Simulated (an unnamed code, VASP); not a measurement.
## ScAl3As4: VASP beside the unnamed code

```
Sc Al As
1.0
     6.35092    0.00000    0.00000
    -3.17546    5.50005    0.00000
     0.00000    0.00000    5.01784
Sc Al As
1 3 4
Direct
  0.00000 0.00000 0.77788
  0.33333 0.66667 0.53710
  0.33333 0.66667 0.01665
  0.66667 0.33333 0.27729
  0.14190 0.85810 0.27703
  0.14190 0.28380 0.27703
  0.71620 0.85810 0.27703
  0.66667 0.33333 0.77730
```

Alike in both runs: functional PBE; k mesh 3 × 3 × 3; occupations gaussian, width 0.2 eV; no spin polarisation.

The unnamed code relaxed the structure, and its values are those at the end. VASP's run is a single point on that final structure, the one shown.

|  | VASP | unnamed code |
| --- | --- | --- |
| version | VASP 6.6.1 | unnamed code |
| potentials or method | VASP PAW PBE potentials, release 64 (Sc_sv, Al, As) | scalar-relativistic, plane waves, PAW |
| plane-wave cutoff (eV) | 500 | 420 |
| valence electrons in the cell | 40 | 80 |

|  | VASP | unnamed code | unnamed code less VASP |
| --- | --- | --- | --- |
| gap on the k mesh at the Fermi level (eV) | none | none | - |
| pressure (GPa) | 0.2 | 0.1 | -0.15 |
| rms of the force components (eV/Å) | 0.004 | 0.003 | -0.0011 |

A gap of «none» marks a metal or a gap that the smearing closes. The functional is the same, so the differences come from potentials, cutoffs and numerics. VASP's potentials hold 40 valence electrons a cell and the unnamed code's 80, so a difference there can come from the potentials and not from the codes.

The k mesh is coarse, so the values compare programs but aren't converged.

Cost of the runs:

|  | VASP | unnamed code |
| --- | --- | --- |
| wall time | not given | 163 s |
| run on | 1 core | 1 thread |
| processor | Intel Xeon 6975P-C (Granite Rapids) | Arm Neoverse N1 |
| launch command | `mpirun -np 1 vasp_std > vasp.out` | `dft run input.yaml --threads 1 --pin off --max-ram 2560MiB --backend cpu --events-out ev --progress --plain --runs-dir out` |

Each time is that of a single run on a host shared with other jobs, which can slow it. The unnamed code's time covers its whole relaxation, of 13 steps. The unnamed code was a development build. These times show the scale of the cost.
